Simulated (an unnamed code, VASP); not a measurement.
# Two plane-wave programs on NiO

```
CELL_PARAMETERS angstrom
0.00000 2.09503 2.03218
2.09503 0.00000 2.03218
2.09503 2.09503 0.00000
ATOMIC_POSITIONS crystal
Ni 0.00000 0.00000 0.00000
O 0.50000 0.50000 0.50000
```

Change from the starting cell: z stretched by -3 %, ions relaxed.

Alike in both runs: functional PBE; k mesh 19 × 19 × 19; occupations fermi-dirac, width 0.05 eV; collinear spin.

The unnamed code relaxed the structure, and its values are those at the end. VASP's run is a single point on that final structure, the one shown.

```csv
,VASP,unnamed code
version,VASP 6.6.1,unnamed code
potentials or method,"VASP PAW PBE potentials, release 64 (Ni, O)","plane-wave PAW, scalar-relativistic"
plane-wave cutoff (eV),520,420
valence electrons in the cell,16,24
```

```tsv
	VASP	unnamed code	unnamed code less VASP
pressure (GPa)	8.8	9.2	+0.43
net moment per atom (μB)	0.81	0.83	+0.021
size of the moment on the site where the two differ most (μB)	0.24	0.26	+0.019
```

Site moments also hang on the region over which each program counts them. VASP's potentials hold 16 valence electrons a cell and the unnamed code's 24, so a difference there can come from the potentials and not from the codes. The unnamed code's warnings: stress scf threshold loose.

Cost of the runs:

- unnamed code: 58 s of wall time on 1 thread of an Intel Xeon Platinum 8259CL (Skylake/Cascade Lake), started by `dft run input.yaml --threads 1 --pin off --max-ram 3072MiB --backend cpu --events-out ev --progress --plain --runs-dir out`.

Each time is that of a single run on a host shared with other jobs, which can slow it. The unnamed code's time covers its whole relaxation. The unnamed code was a development build.
